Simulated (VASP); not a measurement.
# B9HN10 in VASP: notebook, part 2 of 2

VASP 6.6.1.

## Step 4: Single point, PBE

INCAR reads:

```
ALGO = Normal
EDIFF = 1E-6
ENCUT = 520
GGA = PE
GGA_COMPAT = False
ISIF = 2
ISMEAR = 0
LASPH = True
LCHARG = False
LREAL = False
LWAVE = False
NBANDS = 55
NELM = 120
NELMDL = -8
PREC = Accurate
SIGMA = 0.05
```

KPOINTS reads:

```
k-points
0
Gamma
  1 1 1
```

POSCAR reads:

```
B9HN10
1.0
    7.5300000000      0.0000000000      0.0000000000
   -3.7650000000      6.5211710000      0.0000000000
    0.0000000000      0.0000000000     11.0000000000
B N H
9 10 1
Direct
    0.0023453112      0.0119835839      0.0909108182
    0.0027514646      0.3482949611      0.0914977273
    0.0011034665      0.6776651003      0.0876884545
    0.3277617167      0.0072325967      0.0959726364
    0.3379038831      0.3477769560      0.0906031818
    0.3352319136      0.6783881300      0.0824622727
    0.6713080353      0.0076227107      0.0943116364
    0.6729701854      0.3549788834      0.1293294545
    0.6686848289      0.6775563775      0.0857606364
    0.2245532419      0.1235272009      0.0929946364
    0.2247995603      0.4572086823      0.0837936364
    0.2237161901      0.7895588078      0.0828050000
    0.5528727705      0.1136881704      0.1151164545
    0.5573615521      0.4592899036      0.0935106364
    0.5580806707      0.7899871051      0.0807933636
    0.8911514707      0.1237515471      0.0945739091
    0.8943011298      0.4591868546      0.0967760000
    0.8914764741      0.7908483001      0.0886680909
    0.5951031041      0.2209251989      0.2421632727
    0.7058468259      0.1957419917      0.2793594545
```

The run is started by

```
$ cat potpaw_PBE.64/B/POTCAR potpaw_PBE.64/N/POTCAR potpaw_PBE.64/H/POTCAR > POTCAR
$ mpirun -np 1 vasp_gam > vasp.out
```

Run time: 3.1 min. Hardware: 1 thread of Intel Xeon 8481C, shared host; peak memory 0.56 GiB.

It converged, with:

| Quantity | Value |
| --- | --- |
| Free energy | -166.6187 eV |
| Largest force | 0.316 eV/Å |

Forces on the atoms (eV/Å):
```
B    0.016 -0.118 -0.066
B   -0.037 -0.113  0.024
B   -0.018 -0.037 -0.002
B    0.023 -0.024  0.021
B    0.048 -0.122  0.000
B   -0.012 -0.022 -0.079
B   -0.003 -0.049  0.034
B   -0.006  0.014 -0.023
B    0.028 -0.038  0.002
N    0.084  0.120 -0.019
N   -0.003  0.147 -0.081
N    0.117  0.017 -0.195
N   -0.044 -0.127  0.286
N   -0.005 -0.036  0.195
N   -0.110  0.027 -0.209
N   -0.105  0.131 -0.027
N    0.006 -0.030  0.194
N   -0.011  0.144 -0.013
N    0.019  0.102 -0.069
H    0.012  0.013  0.026
```

Levels at points of the mesh, in eV from the Fermi level:
| k point | band 37 | band 38 | band 39 | band 40 | band 41 | band 42 |
| --- | --- | --- | --- | --- | --- | --- |
| (0.00, 0.00, 0.00) | -1.44 | -0.54 | -0.30 | 3.49 | 3.97 | 4.06 |

Caveat: the k points lie up to 0.96 Å⁻¹ apart, too coarse for converged energies, forces and pressures; there is no dipole correction, which matters where the two faces differ.

## Step 5: Single point, PBE

INCAR reads:

```
SYSTEM = B9HN10
PREC     = Accurate       ! precision mode
ENCUT    = 520            ! plane-wave cutoff, eV
EDIFF    = 1E-6           ! SCF threshold, eV
ISMEAR   = 0              ! smearing method
SIGMA    = 0.05           ! smearing width, eV
LREAL    = .False.        ! projectors in reciprocal space
LASPH    = .True.         ! aspherical terms in the spheres
NELM     = 120            ! most SCF steps
ALGO     = Normal         ! electronic algorithm
ISIF     = 2              ! what is computed and relaxed
LWAVE    = .False.        ! write WAVECAR
LCHARG   = .False.        ! write CHGCAR
GGA      = PE             ! functional
NBANDS   = 55             ! bands
GGA_COMPAT= .False.      
NELMDL   = -8
```

KPOINTS reads:

```
regular mesh
0
Gamma
  1 1 1
  0 0 0
```

POSCAR reads:

```
B9HN10
1.0
    7.5300000000      0.0000000000      0.0000000000
   -3.7650000000      6.5211710000      0.0000000000
    0.0000000000      0.0000000000     11.0000000000
B N H
9 10 1
Direct
    0.0011034921      0.0109984848      0.0876884545
    0.0023453368      0.3453169684      0.0909108182
    0.0027514902      0.6816283456      0.0914977273
    0.3352319392      0.0117215144      0.0824622727
    0.3277617422      0.3405659812      0.0959726364
    0.3379038319      0.6811101871      0.0906031818
    0.6686847778      0.0108896086      0.0857606364
    0.6713080609      0.3409560952      0.0943116364
    0.6729702109      0.6883122678      0.1293294545
    0.2237162156      0.1228921922      0.0828050000
    0.2245531908      0.4568604320      0.0929946364
    0.2247995858      0.7905420668      0.0837936364
    0.5580806963      0.1233204895      0.0807933636
    0.5528727960      0.4470215549      0.1151164545
    0.5573615776      0.7926232881      0.0935106364
    0.8914764996      0.1241816845      0.0886680909
    0.8911514963      0.4570849315      0.0945739091
    0.8943011554      0.7925202391      0.0967760000
    0.5951031296      0.5542585833      0.2421632727
    0.7058467748      0.5290752228      0.2793594545
```

The run is started by

```
$ cat potpaw_PBE.64/B/POTCAR potpaw_PBE.64/N/POTCAR potpaw_PBE.64/H/POTCAR > POTCAR
$ mpirun -np 1 vasp_gam > vasp.out
```

Run time: 2.3 min. Hardware: 1 thread of Intel Xeon (Emerald Rapids), shared host; peak memory 0.56 GiB.

The run converged. Its results:

```yaml
Free_energy: -166.6187 eV
Largest_force: 0.316 eV/Å
```

Forces in eV/Å, atoms in the order of the input:
```
B   -0.018 -0.037 -0.002
B    0.016 -0.118 -0.066
B   -0.037 -0.113  0.024
B   -0.012 -0.022 -0.079
B    0.023 -0.024  0.021
B    0.048 -0.122  0.000
B    0.028 -0.038  0.002
B   -0.003 -0.049  0.034
B   -0.006  0.014 -0.023
N    0.117  0.017 -0.195
N    0.084  0.120 -0.019
N   -0.003  0.147 -0.081
N   -0.110  0.027 -0.209
N   -0.044 -0.127  0.285
N   -0.005 -0.036  0.195
N   -0.011  0.144 -0.013
N   -0.105  0.131 -0.027
N    0.006 -0.029  0.194
N    0.019  0.102 -0.069
H    0.012  0.013  0.026
```

Levels at points of the mesh, in eV from the Fermi level:
```tsv
k point	band 37	band 38	band 39	band 40	band 41	band 42
(0.00, 0.00, 0.00)	-1.43	-0.54	-0.30	3.49	3.97	4.06
```

Caveat: the k points lie up to 0.96 Å⁻¹ apart, too coarse for converged energies, forces and pressures; there is no dipole correction, which matters where the two faces differ.

## Step 6: Single point, PBE

INCAR reads:

```
ALGO = Normal
EDIFF = 1E-6
ENCUT = 520
GGA = PE
GGA_COMPAT = False
ISIF = 2
ISMEAR = 0
LASPH = True
LCHARG = False
LREAL = False
LWAVE = False
NBANDS = 55
NELM = 120
NELMDL = -8
PREC = Accurate
SIGMA = 0.05
```

KPOINTS reads:

```
k-points
0
Gamma
  2 2 1
```

POSCAR reads:

```
B9HN10
1.0
    7.5300000000      0.0000000000      0.0000000000
   -3.7650000000      6.5211710000      0.0000000000
    0.0000000000      0.0000000000     11.0000000000
B N H
9 10 1
Direct
    0.0023453112      0.0119835839      0.0909108182
    0.0027514646      0.3482949611      0.0914977273
    0.0011034665      0.6776651003      0.0876884545
    0.3277617167      0.0072325967      0.0959726364
    0.3379038831      0.3477769560      0.0906031818
    0.3352319136      0.6783881300      0.0824622727
    0.6713080353      0.0076227107      0.0943116364
    0.6729701854      0.3549788834      0.1293294545
    0.6686848289      0.6775563775      0.0857606364
    0.2245532419      0.1235272009      0.0929946364
    0.2247995603      0.4572086823      0.0837936364
    0.2237161901      0.7895588078      0.0828050000
    0.5528727705      0.1136881704      0.1151164545
    0.5573615521      0.4592899036      0.0935106364
    0.5580806707      0.7899871051      0.0807933636
    0.8911514707      0.1237515471      0.0945739091
    0.8943011298      0.4591868546      0.0967760000
    0.8914764741      0.7908483001      0.0886680909
    0.5951031041      0.2209251989      0.2421632727
    0.7058468259      0.1957419917      0.2793594545
```

Potentials or basis: VASP PAW PBE potentials, release 64 (B, N, H).

The run is started by

```
$ cat potpaw_PBE.64/B/POTCAR potpaw_PBE.64/N/POTCAR potpaw_PBE.64/H/POTCAR > POTCAR
$ mpirun -np 1 vasp_std > vasp.out
```

It took 5.5 min on 1 thread of Intel Xeon 8481C, shared host; peak memory 0.58 GiB.

Results (log left out):

```yaml
Free_energy: -167.4122 eV
Largest_force: 0.047 eV/Å
Band_gap_on_the_k_mesh: 3.43 eV
```

Forces on the atoms (eV/Å):
```
B    0.003  0.003 -0.010
B    0.005 -0.005  0.000
B    0.002 -0.002 -0.003
B   -0.003 -0.005 -0.003
B    0.011 -0.002 -0.001
B   -0.001 -0.001 -0.015
B    0.002 -0.011 -0.002
B   -0.005  0.002 -0.019
B   -0.006 -0.007 -0.001
N   -0.003  0.000  0.000
N   -0.003  0.004  0.005
N   -0.001  0.005  0.004
N   -0.006  0.002 -0.034
N   -0.004  0.007  0.012
N    0.002  0.003  0.002
N   -0.003  0.006  0.000
N   -0.005  0.007  0.008
N   -0.001  0.004  0.001
N   -0.010  0.004  0.020
H    0.026 -0.015  0.035
```

Levels at points of the mesh, in eV from the valence-band top:
```tsv
k point	band 35	band 36	band 37	band 38	band 39	band 40	band 41	band 42	band 43	band 44
(0.00, 0.00, 0.00)	-1.81	-1.70	-1.15	-0.26	-0.02	3.78	4.28	4.37	5.25	5.82
(0.50, 0.00, 0.00)	-1.46	-1.44	-1.36	-0.87	-0.14	3.76	4.65	5.03	5.12	5.16
(0.00, 0.50, 0.00)	-1.49	-1.35	-1.22	-0.96	0.00	3.43	4.68	5.07	5.11	5.27
(0.50, 0.50, 0.00)	-1.54	-1.38	-1.21	-0.89	-0.21	3.79	4.63	4.99	5.09	5.14
```

Caveat: the k points lie up to 0.48 Å⁻¹ apart; there is no dipole correction, which matters where the two faces differ.

## Step 7: The runs side by side

```tsv
cell	k mesh	gap on the mesh (eV)	largest force (eV/Å)
as given, atomic positions A	1 × 1 × 1	-	1.70
as given, atomic positions B	2 × 2 × 1	3.43	0.07
as given, atomic positions C	1 × 1 × 1	-	0.32
as given, atomic positions C	2 × 2 × 1	3.43	0.05
```

Alike in all rows: task single point; level PBE; potentials or basis VASP PAW PBE potentials, release 64 (B, N, H); no spin polarisation; cutoff (eV) 520; smearing gaussian 0.05 eV.

Caveats: all runs use coarse meshes; there is no dipole correction, which matters where the two faces differ.

Total energies depend on the potentials used, so only differences within one code and one set of settings carry meaning.
